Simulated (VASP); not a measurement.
The system is CrN.

```
CELL_PARAMETERS angstrom
2.60648 0.00000 0.00000
0.00000 2.60648 0.00000
0.00000 0.00000 2.60648
ATOMIC_POSITIONS crystal
Cr 0.00000 0.00000 0.00000
N 0.50000 0.50000 0.50000
```

Base run:

| Quantity | Value |
| --- | --- |
| Program | VASP 6.6.1 |
| Functional | PBE |
| Potentials or basis | VASP PAW PBE potentials, release 64 (Cr_pv, N) |
| Cutoff | 600 eV |
| k mesh | 10 × 10 × 10 |
| Occupations | fermi-dirac, width 0.05 eV |
| Spin | collinear spin, ferromagnetic start |
| Starting moments | [-1.38, 0.0] μB |

Its results: pressure -27.3 GPa.

Task: After a change of settings the same cell gave: pressure -32.5 GPa. Which change was it?
A. moments at the start from [-1.38, 0.0] to [3.0, 0.0]; hubbard terms from none to Cr d U = 2.0 eV
B. moments at the start from [-1.38, 0.0] to [4.5, 0.0]
C. moments at the start from [-1.38, 0.0] to [3.0, 0.0]
D. spin from collinear spin, ferromagnetic start to no spin polarisation; further incar settings from ALGO = Normal; EDIFF = 1e-06; NBANDS = 20 to ALGO = Normal; EDIFF = 1e-06; NBANDS = 16

Result: D.

Caveats: the cell stands under tension; a cell with one magnetic atom can't hold antiferromagnetic order, which such compounds often take (at least some runs); an odd number of electrons without spin polarisation forces a metal (at least some runs); a magnetic or distorted state may lie lower (at least some runs).

Wall time of the runs with 2 atoms in the input: PBE single point (4 runs), 22 to 45 s each; PBE+U single point, 52 s. They ran on one MPI rank of Intel Xeon (Emerald Rapids) or Intel Xeon 8481C. Launch command: `mpirun -np 1 vasp_std > vasp.out`. Each time covers all that its run computed. The hosts were shared, so the times are rough.
